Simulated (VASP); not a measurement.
# BaTiO3 (P1) in VASP: a series of runs

The runs below take BaTiO3 through single point, relaxation of cell and atoms, with r2SCAN+U, BLYP+D3(BJ), PBE, LDA.

Everything below comes from runs of VASP 6.6.1. Logs are shortened: lines on timing, memory, paths and dates and some standing lists are left out, and cuts for length are marked.

## (1) The cell of the first run

The typed cell holds 5 atoms: a = 4.004 Å, b = 4.004 Å, c = 4.004 Å, α = 89.85°, β = 89.85°, γ = 89.85°.

## (2) Single point, r2SCAN+U

The input, POSCAR:

```
BaTiO3
1.0
    2.8276681600      1.6325549700      2.3177316100
   -2.8276681600      1.6325549700      2.3177316100
    0.0000000000     -3.2651099400      2.3177316100
Ba Ti O
1 1 3
Direct
    0.0334731600      0.9884685300      0.0018377600
    0.5061032600      0.5274847800      0.5372321600
    0.4862471500      0.4971470800      0.9711514600
    0.4740898700      0.9864150100      0.4720123700
    0.9787865600      0.4791845900      0.4964662400
```

The input, INCAR.step1:

```
SYSTEM = BaTiO3
  PREC = Accurate
  ENCUT = 520
  ISMEAR = -1
  SIGMA = 0.05
  LREAL = .FALSE.
  LASPH = .TRUE.
  NELM = 150
  LMAXMIX = 4
  LDAU = .TRUE.
  LDAUTYPE = 2
  LDAUL = -1 2 -1
  LDAUU = 0 5 0
  LDAUJ = 0 0 0
  NBANDS = 28
  GGA = PE
  ALGO = Normal
  EDIFF = 1E-4
  LWAVE = .TRUE.
  LCHARG = .FALSE.
```

The input, INCAR.step2:

```
SYSTEM = BaTiO3
  PREC = Accurate
  ENCUT = 520
  EDIFF = 1E-6
  ISMEAR = -1
  SIGMA = 0.05
  LREAL = .FALSE.
  LASPH = .TRUE.
  NELM = 150
  ALGO = Normal
  ISIF = 2
  LWAVE = .FALSE.
  LCHARG = .FALSE.
  LMAXMIX = 4
  LDAU = .TRUE.
  LDAUTYPE = 2
  LDAUL = -1 2 -1
  LDAUU = 0 5 0
  LDAUJ = 0 0 0
  LDAUPRINT = 1
  METAGGA = R2SCAN
  LMIXTAU = .TRUE.
  NBANDS = 28
  ISTART = 1
```

The input, KPOINTS:

```
Automatic mesh
0
G
  7 7 7
  0 0 0
```

Potentials or basis: VASP PAW PBE potentials, release 64 (Ba_sv, Ti_sv, O).

Launch:

```console
cat potpaw_PBE.64/Ba_sv/POTCAR potpaw_PBE.64/Ti_sv/POTCAR potpaw_PBE.64/O/POTCAR > POTCAR
cp INCAR.step1 INCAR
mpirun -np 1 vasp_std > vasp.out
cp INCAR.step2 INCAR
mpirun -np 1 vasp_std > vasp.out
```

OUTCAR:

```text
SYSTEM = BaTiO3
   PREC = Accurate
   ENCUT = 520
   EDIFF = 1E-6
   ISMEAR = -1
   LREAL = .FALSE.
   LASPH = .TRUE.
   NELM = 150
   ISIF = 2
   METAGGA = R2SCAN
   ISTART = 1

 ion  position               nearest neighbor table
   1  0.033  0.988  0.002-   4 2.58   3 2.67   3 2.73   4 2.76   5 2.80   5 2.83   5 2.85   5 2.89
                             4 2.92   3 2.95   3 2.99   4 3.09   2 3.23   2 3.37   2 3.40   2 3.42
   2  0.506  0.527  0.537-   3 1.74   4 1.86   5 1.91   5 2.13   4 2.19   3 2.27   1 3.23   1 3.37
                             1 3.40   1 3.42   1 3.53   1 3.54   1 3.59   1 3.70
   3  0.486  0.497  0.971-   2 1.74   2 2.27   1 2.67   1 2.73   1 2.95   1 2.99
   4  0.474  0.986  0.472-   2 1.86   2 2.19   1 2.58   1 2.76   1 2.92   1 3.09
   5  0.979  0.479  0.496-   2 1.91   2 2.13   1 2.80   1 2.83   1 2.85   1 2.89

  LATTYP: Found a trigonal (rhomboedric) cell.
 ALAT       =     4.0041007441
 COS(alpha) =     0.0025827219

  Lattice vectors:

 A1 = (   2.8276681600,   1.6325549700,   2.3177316100)
 A2 = (  -2.8276681600,   1.6325549700,   2.3177316100)
 A3 = (   0.0000000000,  -3.2651099400,   2.3177316100)

Analysis of symmetry for initial positions (statically):
=====================================================================
 Subroutine PRICEL returns:
 Original cell was already a primitive cell.

 Routine SETGRP: Setting up the symmetry group for a
 trigonal (rhombohedral) supercell.

 Subroutine GETGRP returns: Found  1 space group operations
 (whereof  1 operations were pure point group operations)
 out of a pool of 12 trial point group operations.

The static configuration has the point symmetry C_1 .

Analysis of symmetry for dynamics (positions and initial velocities):
=====================================================================
 Subroutine PRICEL returns:
 Original cell was already a primitive cell.

 Routine SETGRP: Setting up the symmetry group for a
 trigonal (rhombohedral) supercell.

 Subroutine GETGRP returns: Found  1 space group operations
 (whereof  1 operations were pure point group operations)
 out of a pool of 12 trial point group operations.

The dynamic configuration has the point symmetry C_1 .

 Subroutine INISYM returns: Found  1 space group operations
 (whereof  1 operations are pure point group operations),
 and found     1 'primitive' translations

----------------------------------------------------------------------------------------

                                     Primitive cell

  volume of cell :      64.1964

  direct lattice vectors                    reciprocal lattice vectors
     2.827668160  1.632554970  2.317731610     0.176824143  0.102089467  0.143818780
    -2.827668160  1.632554970  2.317731610    -0.176824143  0.102089467  0.143818780
     0.000000000 -3.265109940  2.317731610     0.000000000 -0.204178934  0.143818780

  length of vectors
     4.004100744  4.004100744  4.004100740     0.249745628  0.249745628  0.249745628

  position of ions in fractional coordinates (direct lattice)
     0.033473160  0.988468530  0.001837760
     0.506103260  0.527484780  0.537232160
     0.486247150  0.497147080  0.971151460
     0.474089870  0.986415010  0.472012370
     0.978786560  0.479184590  0.496466240

  ion indices of the primitive-cell ions
   primitive index   ion index
                 1           1
                 2           2
                 3           3
                 4           4
                 5           5

----------------------------------------------------------------------------------------

 KPOINTS: Automatic mesh

Automatic generation of k-mesh.
 Grid dimensions read from file:
 generate k-points for:    7    7    7

 Generating k-lattice:

  Cartesian coordinates                     Fractional coordinates (reciprocal lattice)
     0.025260592  0.014584210  0.020545540     0.142857143 -0.000000000  0.000000000
    -0.025260592  0.014584210  0.020545540    -0.000000000  0.142857143  0.000000000
     0.000000000 -0.029168419  0.020545540     0.000000000  0.000000000  0.142857143

  Length of vectors
     0.035677947  0.035677947  0.035677947

  Shift w.r.t. Gamma in fractional coordinates (k-lattice)
     0.000000000  0.000000000  0.000000000

 Subroutine IBZKPT returns following result:
 ===========================================

 Found    172 irreducible k-points:

 Following reciprocal coordinates:
            Coordinates               Weight
  0.000000  0.000000  0.000000      1.000000
  0.142857  0.000000  0.000000      2.000000
  0.000000  0.142857  0.000000      2.000000
 -0.000000 -0.000000  0.142857      2.000000
  0.285714 -0.000000 -0.000000      2.000000
 -0.000000  0.285714 -0.000000      2.000000
[... 16 lines left out ...]
 -0.142857 -0.428571  0.000000      2.000000
  0.142857  0.000000  0.428571      2.000000
 [... further k-points ...]
   k-points           NKPTS =    172   k-points in BZ     NKDIM =    172   number of bands    NBANDS=     28
   number of dos      NEDOS =    301   number of ions     NIONS =      5
   total plane-waves  NPLWV =  27000
   dimension x,y,z NGX =    30 NGY =   30 NGZ =   30
   dimension x,y,z NGXF=    60 NGYF=   60 NGZF=   60
   ions per type =               1   1   3
   NGX,Y,Z   is equivalent  to a cutoff of  12.46, 12.46, 12.46 a.u.
   NGXF,Y,Z  is equivalent  to a cutoff of  24.91, 24.91, 24.91 a.u.
 SYSTEM =  BaTiO3
   PREC   = accura    normal or accurate (medium, high low for compatibility)
   ISTART =      1    job   : 0-new  1-cont  2-samecut
   ICHARG =      0    charge: 1-file 2-atom 10-const
   ISPIN  =      1    spin polarized calculation?
   LNONCOLLINEAR =      F non collinear calculations
   LSORBIT =      F    spin-orbit coupling
   LASPH  =      T    aspherical Exc in radial PAW
   ENCUT  =  520.0 eV  38.22 Ry    6.18 a.u.   7.44  7.44  7.44*2*pi/ulx,y,z
   NELM   =    150;   NELMIN=  2; NELMDL=  0     # of ELM steps
   EDIFF  = 0.1E-05   stopping-criterion for ELM
   LREAL  =      F    real-space projection
[... 7 lines left out ...]
   TEBEG  =    0.0;   TEEND  =   0.0 temperature during run
   PSTRESS=    0.0 pullay stress
   NELECT =      40.0000    total number of electrons
   NUPDOWN=      -1.0000    fix difference up-down
   EMIN   =  10.00;   EMAX   =-10.00  energy-range for DOS
   EFERMI =   0.00;   METHOD = LEGACY
   ISMEAR =    -1;   SIGMA  =   0.05  broadening in eV -4-tet -1-fermi 0-gaus
   EFERMI_NEDOS =   21; number of points for ismear=-14 and -15
   IALGO  =     38    algorithm
   IMIX   =      4    mixing-type and parameters
     AMIX     =   0.40;   BMIX     =  1.00
     AMIX_MAG =   1.60;   BMIX_MAG =  1.00
  volume/ion in A,a.u.               =      12.84        86.64
  Fermi-wavevector in a.u.,A,eV,Ry     =   1.398271  2.642349 26.601582  1.955161
  Thomas-Fermi vector in A             =   2.521445
   LORBIT       =      0    0 simple, 1 ext, 2 COOP (PROOUT), +10 PAW based schemes
 LDA+U is selected, type is set to LDAUTYPE =  2
   angular momentum for each species LDAUL =    -1    2   -1
   U (eV)           for each species LDAUU =   0.0  5.0  0.0
   J (eV)           for each species LDAUJ =   0.0  0.0  0.0
   METAGGA = R2SCAN    functional components
   LHFCALC =     F    Hartree Fock is set to
   AEXX    =    0.0000 exact exchange contribution
   IVDW    =     0    specifies the selected vdW correction
   LEPSILON=     F    determine dielectric tensor
   LRPA    =     F    only Hartree local field effects (RPA)
 non-spin polarized calculation
  energy-cutoff  :      520.00
  volume of cell :       64.20
 maximum number of plane-waves:      1752
 NGX is ok and might be reduce to    30

atom =   2  type =  2  l = 2

 onsite density matrix

spin component  1

  0.1716 -0.0025  0.0064  0.0581  0.0027
 -0.0025  0.2071 -0.0020 -0.0031  0.0850
  0.0064 -0.0020  0.1075  0.0013  0.0092
  0.0581 -0.0031  0.0013  0.1751  0.0003
  0.0027  0.0850  0.0092  0.0003  0.1745

spin component  2

  0.1716 -0.0025  0.0064  0.0581  0.0027
 -0.0025  0.2071 -0.0020 -0.0031  0.0850
  0.0064 -0.0020  0.1075  0.0013  0.0092
  0.0581 -0.0031  0.0013  0.1751  0.0003
  0.0027  0.0850  0.0092  0.0003  0.1745

 occupancies and eigenvectors

  o =  0.0972  v =  0.0635 -0.4678 -0.6523 -0.0572  0.5902  0.0000  0.0000  0.0000  0.0000  0.0000      0.0000  0.0000  0.0000  0.0000  0.0000  0.0000  0.0000  0.0000  0.0000  0.0000
  o =  0.0972  v =  0.0000  0.0000  0.0000  0.0000  0.0000  0.0635 -0.4678 -0.6523 -0.0572  0.5902      0.0000  0.0000  0.0000  0.0000  0.0000  0.0000  0.0000  0.0000  0.0000  0.0000
  o =  0.1110  v = -0.4812 -0.3567  0.5502  0.4063  0.4165  0.0000  0.0000  0.0000  0.0000  0.0000      0.0000  0.0000  0.0000  0.0000  0.0000  0.0000  0.0000  0.0000  0.0000  0.0000
  o =  0.1110  v =  0.0000  0.0000  0.0000  0.0000  0.0000 -0.4812 -0.3567  0.5502  0.4063  0.4165      0.0000  0.0000  0.0000  0.0000  0.0000  0.0000  0.0000  0.0000  0.0000  0.0000
  o =  0.1183  v =  0.0000  0.0000  0.0000  0.0000  0.0000  0.5285 -0.2470  0.5187 -0.5658  0.2657      0.0000  0.0000  0.0000  0.0000  0.0000  0.0000  0.0000  0.0000  0.0000  0.0000
  o =  0.1183  v =  0.5285 -0.2470  0.5187 -0.5658  0.2657  0.0000  0.0000  0.0000  0.0000  0.0000      0.0000  0.0000  0.0000  0.0000  0.0000  0.0000  0.0000  0.0000  0.0000  0.0000
  o =  0.2318  v =  0.0000  0.0000  0.0000  0.0000  0.0000 -0.6963 -0.0037 -0.0467 -0.7146 -0.0489      0.0000  0.0000  0.0000  0.0000  0.0000  0.0000  0.0000  0.0000  0.0000  0.0000
  o =  0.2318  v = -0.6963 -0.0037 -0.0467 -0.7146 -0.0489  0.0000  0.0000  0.0000  0.0000  0.0000      0.0000  0.0000  0.0000  0.0000  0.0000  0.0000  0.0000  0.0000  0.0000  0.0000
  o =  0.2775  v =  0.0000  0.0000  0.0000  0.0000  0.0000  0.0182 -0.7700 -0.0247  0.0315 -0.6365      0.0000  0.0000  0.0000  0.0000  0.0000  0.0000  0.0000  0.0000  0.0000  0.0000
  o =  0.2775  v =  0.0182 -0.7700 -0.0247  0.0315 -0.6365  0.0000  0.0000  0.0000  0.0000  0.0000      0.0000  0.0000  0.0000  0.0000  0.0000  0.0000  0.0000  0.0000  0.0000  0.0000

 number of electron      40.0000002 magnetization

 Free energy of the ion-electron system (eV)
  ---------------------------------------------------
  ext. energy  EPLUGINS =         0.00000000
  ---------------------------------------------------
  free energy    TOTEN  =       -70.45280406 eV

  energy without entropy =      -70.45280406  energy(sigma->0) =      -70.45280406

 E-fermi :   4.7220     XC(G=0): -11.8765

 val. band max:        3.5786802183   @ k =  -0.4286   0.4286  -0.2857
 cond. band min:       7.3487582140   @ k =   0.0000   0.0000   0.0000
 fundamental gap:      3.7700779957
 Fermi energy:         4.7219929043

 k-point     1 :       0.0000    0.0000    0.0000
  band No.  band energies     occupation
      1     -55.9099      2.00000
      2     -31.2042      2.00000
      3     -31.0578      2.00000
      4     -31.0232      2.00000
      5     -21.8668      2.00000
      6     -14.3106      2.00000
[... 20 lines left out ...]
     27       9.4079      0.00000
     28      11.6747      0.00000

 k-point     2 :       0.1429    0.0000    0.0000
  band No.  band energies     occupation
      1     -55.9097      2.00000
      2     -31.2038      2.00000
      3     -31.0575      2.00000
      4     -31.0325      2.00000
      5     -21.8429      2.00000
      6     -14.3501      2.00000
[... 20 lines left out ...]
     27       9.7822      0.00000
     28      12.1421      0.00000

 k-point     3 :       0.0000    0.1429    0.0000
  band No.  band energies     occupation
      1     -55.9097      2.00000
      2     -31.2038      2.00000
      3     -31.0670      2.00000
      4     -31.0229      2.00000
      5     -21.8425      2.00000
      6     -14.3346      2.00000
[... 616 lines left out ...]
      3     -31.1033      2.00000
      4     -31.0306      2.00000
      5     -21.7255      2.00000
      6     -14.4663      2.00000
[... 20 lines left out ...]
     27      12.0095      0.00000
     28      13.0737      0.00000

 k-point    24 :       0.1429    0.0000    0.4286
  band No.  band energies     occupation
      1     -55.9087      2.00000
      2     -31.2524      2.00000
      3     -31.0556      2.00000
      4     -31.0304      2.00000
      5     -21.7235      2.00000
      6     -14.3033      2.00000
[... 20 lines left out ...]
     27      12.0083      0.00000
     28      12.8519      0.00000

 [... further k-points ...]
[... 5 lines left out ...]
  --------------------------------------------------------------------------------------
  -------------------------------------------------------------------------------------
  Total        4.4954006      6.8490418      5.0717049     -0.1078584     -2.2449024     -0.1063031
  in kB      112.1936634    170.9345090    126.5767420     -2.6918678    -56.0270027     -2.6530532
  external PRESSURE =     136.5683048 kB  Pullay stress =       0.0000000 kB

 VOLUME and BASIS-vectors are now :
 -----------------------------------------------------------------------------
  energy-cutoff  :      520.00
  volume of cell :       64.20
      direct lattice vectors                 reciprocal lattice vectors
     2.827668160  1.632554970  2.317731610     0.176824143  0.102089467  0.143818780
    -2.827668160  1.632554970  2.317731610    -0.176824143  0.102089467  0.143818780
     0.000000000 -3.265109940  2.317731610     0.000000000 -0.204178934  0.143818780

 POSITION                                       TOTAL-FORCE (eV/Angst)
 -----------------------------------------------------------------------------------
     -2.70041      1.66238      2.37285        -1.412892     -0.455016     -0.272081
     -0.06046     -0.06673      3.64074         1.194085      2.196372     -3.165382
     -0.03082     -1.56547      4.53011         0.198116     -2.408102      1.727484
     -1.44869      0.84318      4.47906        -0.226440      0.145819      1.122802
      1.41271      0.75920      4.52986         0.247131      0.520927      0.587178
 -----------------------------------------------------------------------------------
    total drift:                               -0.002520      0.000799     -0.003377

  FREE ENERGIE OF THE ION-ELECTRON SYSTEM (eV)
  ---------------------------------------------------
  free  energy   TOTEN  =       -70.4528040583 eV

  energy  without entropy=      -70.4528040583  energy(sigma->0) =      -70.45280406
```

Run time: 6.8 min. Hardware: 1 thread of Intel Xeon 6975P-C (Granite Rapids), shared host; peak memory 0.4 GiB.

What came out:

| Quantity | Value |
| --- | --- |
| Free energy | -70.4528 eV |
| Pressure | 13.7 GPa |
| Largest force | 4.034 eV/Å |
| Band gap on the k mesh | 3.77 eV (least direct gap 4.29 eV) |

Forces on the atoms (eV/Å):
```
Ba  -1.413 -0.455 -0.272
Ti   1.194  2.196 -3.165
O    0.198 -2.408  1.727
O   -0.226  0.146  1.123
O    0.247  0.521  0.587
```

Stress tensor (GPa, compression positive):
```
11.22 -0.27 -0.27
-0.27 17.09 -5.60
-0.27 -5.60 12.66
```

Levels at points of the mesh, in eV from the valence-band top:
```
           k point  band 18  band 19  band 20  band 21  band 22  band 23
(0.00, 0.00, 0.00)    -0.64    -0.62    -0.55     3.77     3.95     4.22
```

Eigenvalues of the final occupation matrices:
```
    site  spin  trace               eigenvalues
site 2 d     1   0.84  0.10 0.11 0.12 0.23 0.28
site 2 d     2   0.84  0.10 0.11 0.12 0.23 0.28
```

Caveat: the stress differs along the axes, from 11 to 17 GPa; the PAW data sets were made with another functional, which shifts forces and pressure a little; spin-orbit coupling is left out, which moves the levels of the heavy elements.

## (3) Relaxation of cell and atoms, BLYP+D3(BJ)

The input, INCAR:

```
PREC     = Accurate       # precision mode
ENCUT    = 600            # plane-wave cutoff, eV
EDIFF    = 1E-6           # SCF threshold, eV
ISMEAR   = -1             # smearing method
SIGMA    = 0.05           # smearing width, eV
LREAL    = F              # projectors in reciprocal space
LASPH    = T              # aspherical terms in the spheres
NELM     = 60             # most SCF steps
ALGO     = Normal         # electronic algorithm
ISIF     = 3              # what is computed and relaxed
LWAVE    = F              # write WAVECAR
LCHARG   = F              # write CHGCAR
GGA      = B5             # functional
ALDAX    = 1.0          
AGGAX    = 1.0          
AGGAC    = 1.0          
ALDAC    = 0.0          
IVDW     = 12             # dispersion correction
VDW_S6   = 1.0          
VDW_S8   = 2.6996       
VDW_A1   = 0.4298       
VDW_A2   = 4.2359       
IBRION   = 2              # ionic algorithm
NSW      = 60             # ionic steps
EDIFFG   = -0.01          # ionic threshold
```

The input, KPOINTS:

```
regular mesh
0
Gamma
  7 7 7
```

POSCAR is that of step 2.

Potentials or basis: VASP PAW PBE potentials, release 64 (Ba_sv, Ti_sv, O).

Launch:

```console
cat potpaw_PBE.64/Ba_sv/POTCAR potpaw_PBE.64/Ti_sv/POTCAR potpaw_PBE.64/O/POTCAR > POTCAR
mpirun -np 1 vasp_std > vasp.out
```

It took 82 min on 1 thread of Intel Xeon 8259CL, shared host; peak memory 0.47 GiB.

It converged, with:

```
Free energy                           : -41.1481 eV
Relaxed volume                        : 13.20 Å³/atom
Relaxed cell                          : a = 4.044 Å, b = 4.025 Å, c = 4.055 Å, α = 89.87°, β = 89.82°, γ = 89.86°
Space group after relaxing (to 0.1 Å) : R3m (No. 160)
Energy gained by relaxing             : 64.5 meV/atom
Ionic steps                           : 23
Pressure after relaxing               : 0.0 GPa
Largest force after relaxing          : 0.008 eV/Å
Band gap on the k mesh                : 2.35 eV (least direct gap 2.70 eV)
Dispersion energy per atom            : -0.596 eV
```

Forces in eV/Å, atoms in the order of the input:
```
Ba  -0.004  0.003  0.002
Ti  -0.005  0.003  0.001
O    0.003 -0.001  0.000
O    0.003  0.001  0.001
O    0.004 -0.006 -0.004
```

Stress tensor (GPa, compression positive):
```
 0.03  0.00 -0.03
 0.00 -0.09  0.03
-0.03  0.03  0.06
```

The path:
| step | energy change (eV) | largest force (eV/Å) | pressure (GPa) | volume (Å³) |
| --- | --- | --- | --- | --- |
| 1 | 0.0000 | 2.5267 | 9.39 | 64.20 |
| 2 | -0.0191 | 0.8124 | -11.14 | 71.41 |
| 3 | -0.2238 | 0.8496 | -2.33 | 67.42 |
| 4 | -0.2240 | 0.8635 | -2.08 | 67.33 |
| 5 | -0.2903 | 0.4815 | -0.26 | 66.52 |
| 6 | -0.3023 | 0.3233 | 1.18 | 65.98 |
| 7 | -0.3175 | 0.1146 | -0.84 | 66.59 |
| 8 | -0.3175 | 0.1151 | -0.85 | 66.58 |
| 9 | -0.3204 | 0.1261 | 0.34 | 66.02 |
| 10 | -0.3205 | 0.1212 | 0.29 | 66.08 |
| 11 | -0.3216 | 0.0440 | -0.08 | 66.11 |
| 12 | -0.3216 | 0.0473 | -0.16 | 66.11 |
| 13 | -0.3220 | 0.0293 | 0.08 | 65.99 |
| 14 | -0.3220 | 0.0285 | 0.12 | 65.96 |
| 15 | -0.3222 | 0.0194 | -0.02 | 66.03 |
| 16 | -0.3222 | 0.0188 | -0.08 | 66.04 |
| 17 | -0.3222 | 0.0142 | -0.02 | 66.01 |
| 18 | -0.3222 | 0.0213 | 0.04 | 66.00 |
| 19 | -0.3222 | 0.0187 | 0.02 | 66.00 |
| 20 | -0.3222 | 0.0164 | 0.01 | 66.00 |
| 21 | -0.3223 | 0.0100 | 0.00 | 66.00 |
| 22 | -0.3223 | 0.0106 | 0.00 | 66.00 |
| 23 | -0.3223 | 0.0083 | 0.00 | 66.00 |

Final structure:
```xyz
5
Lattice="2.8560 1.6477 2.3413 -2.8427 1.6416 2.3293 0.0015 -3.3063 2.3475" Properties=species:S:1:pos:R:3 pbc="T T T"
Ba    0.0046   -0.0049    0.0147
Ti    0.0172   -0.0191    3.6116
O     0.0060   -1.6281    4.5928
O    -1.4004    0.8051    4.5858
O     1.4093    0.8049    4.5910
```

Levels at points of the mesh, in eV from the valence-band top:
```
           k point  band 17  band 18  band 19  band 20  band 21  band 22  band 23  band 24
(0.00, 0.00, 0.00)    -0.96    -0.48    -0.36    -0.36     2.35     2.41     2.51     4.28
```

Caveat: the PAW data sets were made with another functional, which shifts forces and pressure a little; spin-orbit coupling is left out, which moves the levels of the heavy elements. BLYP gaps usually lie below the measured ones, often by a third to a half.

[end of part 1 of 2]
